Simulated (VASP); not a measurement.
# TbBeC (P1) in VASP: relaxation of cell and atoms with PBE

Aim: the relaxation of cell and atoms of TbBeC with PBE.

All numbers are computed with VASP 6.6.1; they aren't measurements. Logs are shortened: lines on timing, memory, paths and dates and some standing lists are left out, and cuts for length are marked.

**1. The cell of the first run**

The typed cell holds 6 atoms: a = 3.389 Å, b = 3.817 Å, c = 5.752 Å, α = 89.31°, β = 90.64°, γ = 89.68°.

**2. Relaxation of cell and atoms, PBE**

INCAR

```
SYSTEM = TbBeC
PREC = Accurate
ENCUT = 600
EDIFF = 1E-7
ISMEAR = 0
SIGMA = 0.2
LREAL = .False.
LASPH = .True.
NELM = 200
ALGO = Normal
ISIF = 3
LWAVE = .False.
LCHARG = .False.
GGA = PE
IBRION = 2
NSW = 80
EDIFFG = -0.025
GGA_COMPAT = .False.
NELMIN = 4
LMAXMIX = 6
```

KPOINTS

```
regular mesh
0
Gamma
  6 6 4
  0 0 0
```

POSCAR

```
TbBeC
1.0
   -1.7109563349      2.9258179724      0.0095617945
    0.0142601455      0.0207859446      3.8171542124
    4.9978901124      2.8478878724      0.0346471657
Tb Be C
2 2 2
Direct
    1.0013621581      0.0065160534      0.3272718423
    0.4207411633     -0.0522703869      0.8179038120
    0.0016559962      0.4744553009      0.0051059343
    0.5230361412      0.4909866336      0.5029059403
    0.5272974535      0.4992982895      0.1566359343
    1.0259070878      0.5810141096      0.6901765367
```

Potentials or basis: VASP PAW PBE potentials, release 64 (Tb_3, Be, C), 4f in core.

Run with:

```console
$ cat potpaw_PBE.64/Tb_3/POTCAR potpaw_PBE.64/Be/POTCAR potpaw_PBE.64/C/POTCAR > POTCAR
$ mpirun -np 1 vasp_std > vasp.out
```

OUTCAR:

```text
SYSTEM = TbBeC
   PREC = Accurate
   ENCUT = 600
   EDIFF = 1E-7
   ISMEAR = 0
   LREAL = .False.
   LASPH = .True.
   NELM = 200
   ISIF = 3
   GGA = PE
   IBRION = 2
   NSW = 80
   EDIFFG = -0.025
   NELMIN = 4

 ion  position               nearest neighbor table
   1  0.001  0.007  0.327-   3 2.56   6 2.63   5 2.64   4 2.67   5 2.71   4 2.75   4 2.76   3 2.77
                             5 2.78   4 2.81   5 2.82   2 3.15   2 3.28   2 3.46   2 3.52
   2  0.421  0.948  0.818-   6 2.08   3 2.54   4 2.55   6 2.59   5 2.60   3 2.70   4 2.76   6 2.84
                             3 2.86   5 2.91   3 3.02   1 3.15   1 3.28   1 3.46   1 3.52
   3  0.002  0.474  0.005-   5 1.84   6 1.85   5 1.98   2 2.54   1 2.56   2 2.70   1 2.77   2 2.86
                             2 3.02
   4  0.523  0.491  0.503-   5 1.99   6 2.04   6 2.04   2 2.55   1 2.67   1 2.75   1 2.76   2 2.76
                             1 2.81
   5  0.527  0.499  0.157-   3 1.84   3 1.98   4 1.99   2 2.60   1 2.64   1 2.71   1 2.78   1 2.82
                             2 2.91
   6  0.026  0.581  0.690-   3 1.85   4 2.04   4 2.04   2 2.08   2 2.59   1 2.63   2 2.84

  LATTYP: Found a triclinic cell.
 ALAT       =     3.8172374420
 B/A-ratio  =     1.3410438329
 C/A-ratio  =     1.5069642785
 COS(alpha) =     0.0015037520
 COS(beta)  =     0.0119644365
 COS(gamma) =     0.7494192771

  Lattice vectors:

 A1 = (  -0.0142601455,  -0.0207859446,  -3.8171542124)
 A2 = (   1.6966961894,  -2.9466039170,  -3.8267160069)
 A3 = (  -4.9978901124,  -2.8478878724,  -0.0346471657)

Analysis of symmetry for initial positions (statically):
=====================================================================
 Subroutine PRICEL returns:
 Original cell was already a primitive cell.

 Routine SETGRP: Setting up the symmetry group for a
 triclinic supercell.

 Subroutine GETGRP returns: Found  1 space group operations
 (whereof  1 operations were pure point group operations)
 out of a pool of  2 trial point group operations.

The static configuration has the point symmetry C_1 .

Analysis of symmetry for dynamics (positions and initial velocities):
=====================================================================
 Subroutine PRICEL returns:
 Original cell was already a primitive cell.

 Routine SETGRP: Setting up the symmetry group for a
 triclinic supercell.

 Subroutine GETGRP returns: Found  1 space group operations
 (whereof  1 operations were pure point group operations)
 out of a pool of  2 trial point group operations.

The dynamic configuration has the point symmetry C_1 .

 Subroutine INISYM returns: Found  1 space group operations
[... 130 lines left out ...]
   GGA     = PE    functional components
   LHFCALC =     F    Hartree Fock is set to
   AEXX    =    0.0000 exact exchange contribution
   IVDW    =     0    specifies the selected vdW correction
   LEPSILON=     F    determine dielectric tensor
   LRPA    =     F    only Hartree local field effects (RPA)
 conjugate gradient relaxation of ions
 non-spin polarized calculation
 Gauss-broadening in eV      SIGMA  =   0.20
  energy-cutoff  :      600.00
  volume of cell :       74.41
 maximum number of plane-waves:      2505
   NGX = 13   NGY = 15   NGZ = 23

--------------------------------------- Ionic step        1  -------------------------------------------

 number of electron      30.0000001 magnetization

 Free energy of the ion-electron system (eV)
  ---------------------------------------------------
  ext. energy  EPLUGINS =         0.00000000
  ---------------------------------------------------
  free energy    TOTEN  =       -35.05930888 eV

  energy without entropy =      -34.99766175  energy(sigma->0) =      -35.02848531

------------------------ aborting loop because EDIFF is reached ----------------------------------------

  FORCE on cell =-STRESS in cart. coord.  units (eV):
  Direction    XX          YY          ZZ          XY          YZ          ZX
  --------------------------------------------------------------------------------------
  -------------------------------------------------------------------------------------
  Total        3.3301278      2.9322833      6.1712736      1.3710707      3.4055164     -1.1129695
  in kB       71.6994660     63.1336570    132.8708826     29.5198996     73.3226233    -23.9628403
  external PRESSURE =      89.2346685 kB  Pullay stress =       0.0000000 kB
[... 101 lines left out ...]
  FREE ENERGIE OF THE ION-ELECTRON SYSTEM (eV)
  ---------------------------------------------------
  free  energy   TOTEN  =       -36.1069554788 eV

  energy  without entropy=      -36.0421050056  energy(sigma->0) =      -36.07453024

[... ionic steps 4 to 11 ...]

--------------------------------------- Ionic step       12  -------------------------------------------

 number of electron      30.0000000 magnetization

------------------------ aborting loop because EDIFF is reached ----------------------------------------
[... 75 lines left out ...]
--------------------------------------- Ionic step       14  -------------------------------------------

 number of electron      30.0000000 magnetization

 Free energy of the ion-electron system (eV)
  ---------------------------------------------------
  ext. energy  EPLUGINS =         0.00000000
  ---------------------------------------------------
  free energy    TOTEN  =       -36.50583312 eV

  energy without entropy =      -36.44248184  energy(sigma->0) =      -36.47415748

 E-fermi :   5.1411     XC(G=0): -11.4152

 val. band max:        5.1394671657   @ k =  -0.3333   0.0000   0.2500
 cond. band min:       5.2404137652   @ k =   0.3333   0.1667  -0.0000
 fundamental gap:      0.1009465995
 Fermi energy:         5.1410822501

 k-point     1 :       0.0000    0.0000    0.0000
  band No.  band energies     occupation
      1     -16.9047      2.00000
      2     -16.3309      2.00000
      3     -16.1307      2.00000
      4     -16.0802      2.00000
      5     -15.8388      2.00000
      6     -15.8349      2.00000
[... 505 lines left out ...]
      6     -16.1298      2.00000
[... 11 lines left out ...]
     18       7.1080      0.00000
     19       9.7252      0.00000

 [... further k-points ...]

------------------------ aborting loop because EDIFF is reached ----------------------------------------

  FORCE on cell =-STRESS in cart. coord.  units (eV):
  Direction    XX          YY          ZZ          XY          YZ          ZX
  --------------------------------------------------------------------------------------
  -------------------------------------------------------------------------------------
  Total        0.0200087     -0.0462875     -0.0199635     -0.0132796      0.0251888     -0.0002233
  in kB        0.4268822     -0.9875360     -0.4259172     -0.2833179      0.5373982     -0.0047634
  external PRESSURE =      -0.3288570 kB  Pullay stress =       0.0000000 kB
[... 21 lines left out ...]
  FREE ENERGIE OF THE ION-ELECTRON SYSTEM (eV)
  ---------------------------------------------------
  free  energy   TOTEN  =       -36.5058331210 eV

  energy  without entropy=      -36.4424818363  energy(sigma->0) =      -36.47415748

 reached required accuracy - stopping structural energy minimisation
```

OSZICAR:

```text
N       E                     dE             d eps       ncg     rms          rms(c)
DAV:   1     0.146453387315E+03    0.14645E+03   -0.15341E+04  2888   0.164E+03
DAV:   2    -0.200975569381E+02   -0.16655E+03   -0.16175E+03  3100   0.396E+02
[... 142 lines left out ...]
DAV:   2    -0.365058637894E+02   -0.14177E-03   -0.21219E-03  3440   0.338E-01    0.577E-02
DAV:   3    -0.365058377822E+02    0.26007E-04   -0.46425E-05  3791   0.532E-02    0.289E-02
DAV:   4    -0.365058327412E+02    0.50411E-05   -0.15763E-05  3568   0.296E-02    0.949E-03
DAV:   5    -0.365058330048E+02   -0.26366E-06   -0.19772E-06  3512   0.105E-02    0.417E-03
DAV:   6    -0.365058331130E+02   -0.10817E-06   -0.12631E-07  2134   0.288E-03    0.107E-03
DAV:   7    -0.365058331210E+02   -0.79906E-08   -0.39548E-08  2079   0.185E-03
  14 F= -.36505833E+02 E0= -.36474157E+02  d E =-.288305E-03
```

CONTCAR:

```text
TbBeC
   1.00000000000000
    -1.6820660652172719    2.9146440846271302    0.0006004815495174
     0.0002915533373639   -0.0021075929494228    3.8276675925742270
     5.0479900569185974    2.9168652419251089    0.0001978263814949
  Tb              Be              C
     2     2     2
Direct
     0.0006656713828311    0.0002450863930668    0.3329748208809006
     0.4991825330066628    0.0000190204856902    0.8328515472422903
     0.9990301470390530    0.5001306091180814    0.0001795743828358
     0.5008701293533423    0.5001604546916810    0.5001627390138542
     0.4999587222541595    0.4996627535106996    0.1668007617692358
     0.0002927970639534    0.4997820759007759    0.6670305566108815

  0.00000000E+00  0.00000000E+00  0.00000000E+00
  0.00000000E+00  0.00000000E+00  0.00000000E+00
  0.00000000E+00  0.00000000E+00  0.00000000E+00
  0.00000000E+00  0.00000000E+00  0.00000000E+00
  0.00000000E+00  0.00000000E+00  0.00000000E+00
  0.00000000E+00  0.00000000E+00  0.00000000E+00
```

Wall time 7 min (1 thread of Intel Xeon 6975P-C (Granite Rapids), shared host); peak memory 0.3 GiB.

Results:

* Free energy: -36.5058 eV
* Relaxed volume: 12.52 Å³/atom
* Relaxed cell: a = 3.365 Å, b = 3.828 Å, c = 5.830 Å, α = 90.01°, β = 89.97°, γ = 90.02°
* Space group after relaxing (to 0.1 Å): P-6m2 (No. 187)
* Energy gained by relaxing: 241.1 meV/atom
* Ionic steps: 14
* Pressure after relaxing: 0.0 GPa
* Largest force after relaxing: 0.016 eV/Å
* Band gap on the k mesh: zero (bands 15 and 16 overlap by 1.82 eV)

Forces in eV/Å, atoms in the order of the input:
```
Tb   0.000 -0.004 -0.005
Tb  -0.001  0.015  0.003
Be  -0.010  0.007 -0.007
Be   0.004 -0.014 -0.006
C    0.009  0.005  0.009
C   -0.002 -0.009  0.007
```

Step by step:
| step | energy change (eV) | largest force (eV/Å) | pressure (GPa) | volume (Å³) |
| --- | --- | --- | --- | --- |
| 1 | 0.0000 | 5.5370 | 8.92 | 74.41 |
| 2 | -0.9739 | 0.7104 | -9.09 | 82.02 |
| 3 | -1.0476 | 0.9411 | -5.77 | 79.68 |
| 4 | -1.3246 | 0.7383 | 0.22 | 75.40 |
| 5 | -1.3415 | 0.6861 | 2.43 | 74.12 |
| 6 | -1.4128 | 0.3875 | 0.70 | 74.82 |
| 7 | -1.4206 | 0.2736 | 0.03 | 75.15 |
| 8 | -1.4410 | 0.1490 | -0.38 | 75.31 |
| 9 | -1.4426 | 0.1046 | -0.49 | 75.36 |
| 10 | -1.4452 | 0.0675 | 0.34 | 74.90 |
| 11 | -1.4452 | 0.0676 | 0.34 | 74.90 |
| 12 | -1.4462 | 0.0428 | 0.01 | 75.08 |
| 13 | -1.4462 | 0.0405 | -0.08 | 75.13 |
| 14 | -1.4465 | 0.0157 | -0.03 | 75.10 |

Final structure:
```
Tb Be C
1.0
    -1.68207    2.91464    0.00060
     0.00029   -0.00211    3.82767
     5.04799    2.91687    0.00020
Tb Be C
2 2 2
Direct
  0.00067 0.00024 0.33297
  0.49918 0.00002 0.83285
  0.99903 0.50013 0.00018
  0.50087 0.50016 0.50016
  0.49996 0.49966 0.16680
  0.00029 0.49978 0.66703
```

Levels at points of the mesh, in eV from the Fermi level:
```csv
k point,band 11,band 12,band 13,band 14,band 15,band 16,band 17,band 18,band 19
"(0.00, 0.00, 0.00)",-1.54,-1.14,-1.13,-1.11,-1.01,-0.58,3.17,3.53,4.52
"(0.50, 0.00, 0.00)",-3.00,-2.99,-1.98,-1.97,1.22,1.23,1.74,1.76,2.77
"(0.00, 0.50, 0.00)",-2.68,-2.55,-0.39,-0.38,-0.10,2.75,2.76,2.90,3.21
"(0.50, 0.50, 0.00)",-2.75,-2.75,-1.94,-1.94,-0.40,-0.38,5.13,5.13,5.46
"(0.00, 0.00, 0.50)",-1.79,-1.79,-1.28,-1.27,-0.03,-0.03,3.19,3.20,4.62
"(0.50, 0.00, 0.50)",-2.33,-2.33,-1.54,-1.54,-0.58,-0.58,3.19,3.20,4.57
"(0.00, 0.50, 0.50)",-2.75,-2.74,-1.84,-1.83,0.19,0.20,3.81,3.81,4.39
"(0.50, 0.50, 0.50)",-2.68,-2.68,-2.55,-2.55,-0.11,-0.10,4.01,4.02,5.70
```

Caveat: spin-orbit coupling is left out, which moves the levels of the heavy elements; the 4f electrons are frozen in the core, so they carry no moment and show no levels. Spin polarisation is off, so any magnetic state and its effect on volume and gap are missing.

The gap in the log of VASP goes by the Fermi energy; the results here count the filled bands.